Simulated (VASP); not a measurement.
# GaSb (I-4m2) in VASP: further runs

Runs on GaSb. Level: PBEsol. Tasks: single point.

Everything below comes from runs of VASP 6.6.1. Logs are shortened: lines on timing, memory, paths and dates and some standing lists are left out, and cuts for length are marked.

### 1 The cell of the first run

Symmetry: I-4m2, No. 119, tetragonal system. The conventional cell has a = 4.278 Å, b = 4.278 Å, c = 6.148 Å, α = 90.00°, β = 90.00°, γ = 90.00°. Ga (site symmetry -4m2) has 4 Sb at 2.63 Å within 3.5 Å. Within 3.5 Å of Sb (site symmetry -4m2) lie 4 Ga at 2.63 Å.

### 2 Single point, PBEsol (strained cell)

INCAR reads:

```
PREC = Accurate ; ENCUT = 500
EDIFF = 1E-6 ; ISMEAR = 0
SIGMA = 0.1 ; LREAL = F
LASPH = T ; NELM = 120
ALGO = Normal ; ISIF = 2
LWAVE = F ; LCHARG = F
GGA = PS ; NBANDS = 16
GGA_COMPAT = F
```

KPOINTS reads:

```
regular mesh
0
Gamma
  10 10 10
```

POSCAR reads:

```
GaSb
1.0
    0.0000000000      3.0251137357      3.0740044627
    3.0251137357      0.0000000000      3.0740044627
    3.0251137357      3.0251137357      0.0000000000
Ga Sb
1 1
Direct
    0.0000000000      0.0000000000      0.0000000000
    0.2500000000      0.2500000000      0.2500000000
```

Potentials or basis: VASP PAW PBE potentials, release 64 (Ga_d, Sb).

The run is started by

```
> cat potpaw_PBE.64/Ga_d/POTCAR potpaw_PBE.64/Sb/POTCAR > POTCAR
> mpirun -np 1 vasp_std > vasp.out
```

OUTCAR:

```text
PREC = Accurate
   ENCUT = 500
   EDIFF = 1E-6
   ISMEAR = 0
   LREAL = F
   LASPH = T
   NELM = 120
   ISIF = 2
   GGA = PS

 ion  position               nearest neighbor table
   1  0.000  0.000  0.000-   2 2.63   2 2.63   2 2.63   2 2.63
   2  0.250  0.250  0.250-   1 2.63   1 2.63   1 2.63   1 2.63

  LATTYP: Found a body centered tetragonal cell.
 ALAT       =     4.2781568727
 C/A-ratio  =     1.4370695391

  Lattice vectors:

 A1 = (  -3.0251137357,   0.0000000000,   3.0740044627)
 A2 = (   3.0251137357,   0.0000000000,   3.0740044627)
 A3 = (   0.0000000000,   3.0251137357,  -3.0740044627)

Analysis of symmetry for initial positions (statically):
=====================================================================
 Subroutine PRICEL returns:
 Original cell was already a primitive cell.

 Routine SETGRP: Setting up the symmetry group for a
 body centered tetragonal supercell.

 Subroutine GETGRP returns: Found  8 space group operations
 (whereof  8 operations were pure point group operations)
 out of a pool of 16 trial point group operations.

The static configuration has the point symmetry D_2d.

Analysis of symmetry for dynamics (positions and initial velocities):
=====================================================================
 Subroutine PRICEL returns:
 Original cell was already a primitive cell.

 Routine SETGRP: Setting up the symmetry group for a
 body centered tetragonal supercell.

 Subroutine GETGRP returns: Found  8 space group operations
 (whereof  8 operations were pure point group operations)
 out of a pool of 16 trial point group operations.

The dynamic configuration has the point symmetry D_2d.

 Subroutine INISYM returns: Found  8 space group operations
 (whereof  8 operations are pure point group operations),
 and found     1 'primitive' translations

----------------------------------------------------------------------------------------

                                     Primitive cell

  volume of cell :      56.2624

  direct lattice vectors                    reciprocal lattice vectors
     0.000000000  3.025113736  3.074004463    -0.165283042  0.165283042  0.162654286
     3.025113736  0.000000000  3.074004463     0.165283042 -0.165283042  0.162654286
     3.025113736  3.025113736  0.000000000     0.165283042  0.165283042 -0.162654286

  length of vectors
     4.312866396  4.312866396  4.278156873     0.284769002  0.284769002  0.284769002

  position of ions in fractional coordinates (direct lattice)
[... 73 lines left out ...]
   ISPIN  =      1    spin polarized calculation?
   LNONCOLLINEAR =      F non collinear calculations
   LSORBIT =      F    spin-orbit coupling
   LASPH  =      T    aspherical Exc in radial PAW
   ENCUT  =  500.0 eV  36.75 Ry    6.06 a.u.   7.86  7.86  7.80*2*pi/ulx,y,z
   NELM   =    120;   NELMIN=  2; NELMDL= -5     # of ELM steps
   EDIFF  = 0.1E-05   stopping-criterion for ELM
   LREAL  =      F    real-space projection
   EDIFFG = 0.1E-04   stopping-criterion for IOM
   NSW    =      0    number of steps for IOM
   IBRION =     -1    ionic relax: 0-MD 1-quasi-New 2-CG
   NFREE  =      0    steps in history (QN), initial steepest desc. (CG)
   ISIF   =      2    stress and relaxation
   ISYM   =      2    0-nonsym 1-usesym 2-fastsym
   POTIM  = 0.5000    time-step for ionic-motion
   TEBEG  =    0.0;   TEEND  =   0.0 temperature during run
   PSTRESS=    0.0 pullay stress
   NELECT =      18.0000    total number of electrons
   NUPDOWN=      -1.0000    fix difference up-down
   EMIN   =  10.00;   EMAX   =-10.00  energy-range for DOS
   EFERMI =   0.00;   METHOD = LEGACY
   ISMEAR =     0;   SIGMA  =   0.10  broadening in eV -4-tet -1-fermi 0-gaus
   EFERMI_NEDOS =   21; number of points for ismear=-14 and -15
   IALGO  =     38    algorithm
   IMIX   =      4    mixing-type and parameters
     AMIX     =   0.40;   BMIX     =  1.00
     AMIX_MAG =   1.60;   BMIX_MAG =  1.00
  volume/ion in A,a.u.               =      28.13       189.84
  Fermi-wavevector in a.u.,A,eV,Ry     =   1.119678  2.115884 17.057327  1.253678
  Thomas-Fermi vector in A             =   2.256319
   LORBIT       =      0    0 simple, 1 ext, 2 COOP (PROOUT), +10 PAW based schemes
   GGA     = PS    functional components
   LHFCALC =     F    Hartree Fock is set to
   AEXX    =    0.0000 exact exchange contribution
   IVDW    =     0    specifies the selected vdW correction
   LEPSILON=     F    determine dielectric tensor
   LRPA    =     F    only Hartree local field effects (RPA)
 non-spin polarized calculation
 Gauss-broadening in eV      SIGMA  =   0.10
  energy-cutoff  :      500.00
  volume of cell :       56.26
 maximum number of plane-waves:      1441
   NGX = 15   NGY = 15   NGZ = 15

 number of electron      17.9999986 magnetization

 Free energy of the ion-electron system (eV)
  ---------------------------------------------------
  ext. energy  EPLUGINS =         0.00000000
  ---------------------------------------------------
  free energy    TOTEN  =        -8.14978213 eV

  energy without entropy =       -8.14964397  energy(sigma->0) =       -8.14971305

 E-fermi :   5.0038     XC(G=0):  -9.3428

 val. band max:        4.9416359540   @ k =   0.0000   0.0000   0.0000
 cond. band min:       5.0224340800   @ k =   0.0000   0.0000   0.0000
 fundamental gap:      0.0807981260
 Fermi energy:         5.0038105139

 k-point     1 :       0.0000    0.0000    0.0000
  band No.  band energies     occupation
      1     -10.1244      2.00000
      2     -10.1224      2.00000
      3     -10.1224      2.00000
      4     -10.0708      2.00000
      5     -10.0693      2.00000
      6      -6.7163      2.00000
[... 433 lines left out ...]
      3     -10.1021      2.00000
      4     -10.0779      2.00000
      5     -10.0680      2.00000
      6      -5.0896      2.00000
[... 8 lines left out ...]
     15      15.2662      0.00000
     16      15.3446      0.00000

 [... further k-points ...]
[... 5 lines left out ...]
  --------------------------------------------------------------------------------------
  -------------------------------------------------------------------------------------
  Total        0.3794985      0.3794985      0.1222837      0.0000000     -0.0000000      0.0000000
  in kB       10.8069401     10.8069401      3.4822602      0.0000000     -0.0000000      0.0000000
  external PRESSURE =       8.3653802 kB  Pullay stress =       0.0000000 kB

 VOLUME and BASIS-vectors are now :
 -----------------------------------------------------------------------------
  energy-cutoff  :      500.00
  volume of cell :       56.26
      direct lattice vectors                 reciprocal lattice vectors
     0.000000000  3.025113736  3.074004463    -0.165283042  0.165283042  0.162654286
     3.025113736  0.000000000  3.074004463     0.165283042 -0.165283042  0.162654286
     3.025113736  3.025113736  0.000000000     0.165283042  0.165283042 -0.162654286

 POSITION                                       TOTAL-FORCE (eV/Angst)
 -----------------------------------------------------------------------------------
      0.00000      0.00000      0.00000        -0.000000     -0.000000      0.000000
      1.51256      1.51256      1.53700         0.000000      0.000000      0.000000
 -----------------------------------------------------------------------------------
    total drift:                               -0.000000     -0.000000      0.000001

  FREE ENERGIE OF THE ION-ELECTRON SYSTEM (eV)
  ---------------------------------------------------
  free  energy   TOTEN  =        -8.1497821289 eV

  energy  without entropy=       -8.1496439663  energy(sigma->0) =       -8.14971305
```

OSZICAR:

```text
N       E                     dE             d eps       ncg     rms          rms(c)
DAV:   1     0.814257990365E+02    0.81426E+02   -0.84505E+03  3312   0.135E+03
DAV:   2    -0.181515920078E+01   -0.83241E+02   -0.80063E+02  3864   0.296E+02
DAV:   3    -0.813990600930E+01   -0.63247E+01   -0.63112E+01  3952   0.647E+01
DAV:   4    -0.825082967110E+01   -0.11092E+00   -0.11091E+00  4136   0.963E+00
DAV:   5    -0.825334596150E+01   -0.25163E-02   -0.25163E-02  4256   0.129E+00    0.319E+00
DAV:   6    -0.817662372334E+01    0.76722E-01   -0.84669E-02  4464   0.498E+00    0.188E+00
DAV:   7    -0.814944685485E+01    0.27177E-01   -0.44331E-02  4144   0.189E+00    0.368E-01
DAV:   8    -0.814950260313E+01   -0.55748E-04   -0.48440E-03  4272   0.826E-01    0.108E-01
DAV:   9    -0.814978389747E+01   -0.28129E-03   -0.46388E-04  3832   0.165E-01    0.416E-02
DAV:  10    -0.814977357897E+01    0.10319E-04   -0.19857E-05  4272   0.370E-02    0.128E-02
DAV:  11    -0.814978208324E+01   -0.85043E-05   -0.12383E-05  3856   0.248E-02    0.474E-03
DAV:  12    -0.814978212891E+01   -0.45672E-07   -0.43665E-07  3544   0.665E-03
   1 F= -.81497821E+01 E0= -.81497130E+01  d E =-.138163E-03
```

Wall time 45 s (1 thread of Intel Xeon (Emerald Rapids), shared host); peak memory 0.24 GiB.

Results:

```
Free energy            : -8.1498 eV
Pressure               : 0.8 GPa
Band gap on the k mesh : 0.08 eV
```

Levels at points of the mesh, in eV from the valence-band top:
| k point | band 7 | band 8 | band 9 | band 10 | band 11 | band 12 |
| --- | --- | --- | --- | --- | --- | --- |
| (0.00, 0.00, 0.00) | -0.10 | 0.00 | 0.00 | 0.08 | 2.71 | 2.71 |
| (0.50, 0.00, 0.00) | -6.51 | -1.28 | -1.16 | 0.35 | 3.64 | 3.73 |
| (0.50, 0.50, 0.00) | -6.99 | -2.61 | -2.61 | 0.87 | 1.16 | 8.74 |
| (0.50, 0.00, 0.50) | -6.92 | -2.72 | -2.71 | 0.75 | 1.06 | 8.73 |

Caveat: the cell differs from its parent crystal (strained cell); semilocal functionals underestimate gaps, and a narrow one can read as zero; the PAW data sets were made with another functional, which shifts forces and pressure a little; spin-orbit coupling is left out, which moves the levels of the heavy elements. A k mesh can miss the band edges.

### 3 Single point, PBEsol

This run uses another cell than the first one, of 28.21 Å³/atom.

INCAR reads:

```
SYSTEM = GaSb
ALGO = Normal ; EDIFF = 1E-6
ENCUT = 500 ; GGA = PS
GGA_COMPAT = .FALSE. ; ISIF = 2
ISMEAR = 0 ; LASPH = .TRUE.
LCHARG = .TRUE. ; LELF = .TRUE.
LREAL = .FALSE. ; LVHAR = .TRUE.
LWAVE = .FALSE. ; NBANDS = 16
NELM = 120 ; PREC = Accurate
SIGMA = 0.01
```

KPOINTS reads:

```
k-points
0
G
  10 10 10
  0 0 0
```

POSCAR reads:

```
GaSb
1.0
    0.0000000000      3.0251137357      3.0830235009
    3.0251137357      0.0000000000      3.0830235009
    3.0251137357      3.0251137357      0.0000000000
Ga Sb
1 1
Direct
    0.0000000000      0.0000000000      0.0000000000
    0.2500000000      0.2500000000      0.2500000000
```

Potentials or basis: VASP PAW PBE potentials, release 64 (Ga_d, Sb).

The run is started by

```
> cat potpaw_PBE.64/Ga_d/POTCAR potpaw_PBE.64/Sb/POTCAR > POTCAR
> mpirun -np 1 vasp_std > vasp.out
```

OUTCAR:

```text
SYSTEM = GaSb
   EDIFF = 1E-6
   ENCUT = 500
   GGA = PS
   ISIF = 2
   ISMEAR = 0
   LASPH = .TRUE.
   LREAL = .FALSE.
   NELM = 120
   PREC = Accurate

 ion  position               nearest neighbor table
   1  0.000  0.000  0.000-   2 2.64   2 2.64   2 2.64   2 2.64
   2  0.250  0.250  0.250-   1 2.64   1 2.64   1 2.64   1 2.64

  LATTYP: Found a body centered tetragonal cell.
 ALAT       =     4.2781568727
 C/A-ratio  =     1.4412858587

  Lattice vectors:

 A1 = (  -3.0251137357,   0.0000000000,   3.0830235009)
 A2 = (   3.0251137357,   0.0000000000,   3.0830235009)
 A3 = (   0.0000000000,   3.0251137357,  -3.0830235009)

Analysis of symmetry for initial positions (statically):
=====================================================================
 Subroutine PRICEL returns:
 Original cell was already a primitive cell.

 Routine SETGRP: Setting up the symmetry group for a
 body centered tetragonal supercell.

 Subroutine GETGRP returns: Found  8 space group operations
 (whereof  8 operations were pure point group operations)
[... 157 lines left out ...]
  ---------------------------------------------------
  ext. energy  EPLUGINS =         0.00000000
  ---------------------------------------------------
  free energy    TOTEN  =        -8.14992554 eV

  energy without entropy =       -8.14992552  energy(sigma->0) =       -8.14992553

 E-fermi :   4.9442     XC(G=0):  -9.3301

 val. band max:        4.9172016410   @ k =   0.0000   0.0000   0.0000
 cond. band min:       4.9700264614   @ k =   0.0000   0.0000   0.0000
 fundamental gap:      0.0528248204
 Fermi energy:         4.9442305639

 k-point     1 :       0.0000    0.0000    0.0000
  band No.  band energies     occupation
      1     -10.1498      2.00000
      2     -10.1474      2.00000
      3     -10.1474      2.00000
      4     -10.0966      2.00000
      5     -10.0947      2.00000
      6      -6.7256      2.00000
[... 433 lines left out ...]
      3     -10.1273      2.00000
      4     -10.1031      2.00000
      5     -10.0938      2.00000
      6      -5.1100      2.00000
[... 8 lines left out ...]
     15      15.2047      0.00000
     16      15.3135      0.00000

 [... further k-points ...]
[... 5 lines left out ...]
  --------------------------------------------------------------------------------------
  -------------------------------------------------------------------------------------
  Total        0.3345940      0.3345940      0.0250726      0.0000000      0.0000000      0.0000000
  in kB        9.5003267      9.5003267      0.7118998      0.0000000      0.0000000      0.0000000
  external PRESSURE =       6.5708511 kB  Pullay stress =       0.0000000 kB

 VOLUME and BASIS-vectors are now :
 -----------------------------------------------------------------------------
  energy-cutoff  :      500.00
  volume of cell :       56.43
      direct lattice vectors                 reciprocal lattice vectors
     0.000000000  3.025113736  3.083023501    -0.165283042  0.165283042  0.162178459
     3.025113736  0.000000000  3.083023501     0.165283042 -0.165283042  0.162178459
     3.025113736  3.025113736  0.000000000     0.165283042  0.165283042 -0.162178459

 POSITION                                       TOTAL-FORCE (eV/Angst)
 -----------------------------------------------------------------------------------
      0.00000      0.00000      0.00000        -0.000000     -0.000000      0.000000
      1.51256      1.51256      1.54151         0.000000      0.000000     -0.000000
 -----------------------------------------------------------------------------------
    total drift:                               -0.000000     -0.000000      0.000001

  FREE ENERGIE OF THE ION-ELECTRON SYSTEM (eV)
  ---------------------------------------------------
  free  energy   TOTEN  =        -8.1499255350 eV

  energy  without entropy=       -8.1499255202  energy(sigma->0) =       -8.14992553
```

stdout:

```text
POSCAR found type information on POSCAR GaSb
 POSCAR found :  2 types and       2 ions
 scaLAPACK will be used
 -----------------------------------------------------------------------------
|                                                                             |
|                                                                             |
|     You enforced a specific xc type in the INCAR file but a different       |
|     I HOPE YOU KNOW WHAT YOU ARE DOING!                                     |
|                                                                             |
 -----------------------------------------------------------------------------

 LDA part: xc-table for (Slater+PW92), standard interpolation
 POSCAR, INCAR and KPOINTS ok, starting setup
 FFT: planning ... GRIDC
 FFT: planning ... GRID_SOFT
 FFT: planning ... GRID
 WAVECAR not read
 entering main loop
```

Wall time 36 s (1 thread of Intel Xeon 8481C, shared host); peak memory 0.24 GiB.

What came out:

| Property | Result |
| --- | --- |
| Free energy | -8.1499 eV |
| Pressure | 0.7 GPa |
| Band gap on the k mesh | 0.05 eV |

Stress tensor (GPa, compression positive):
```
0.95 0.00 0.00
0.00 0.95 0.00
0.00 0.00 0.07
```

Caveat: semilocal functionals underestimate gaps, and a narrow one can read as zero; the PAW data sets were made with another functional, which shifts forces and pressure a little; spin-orbit coupling is left out, which moves the levels of the heavy elements.
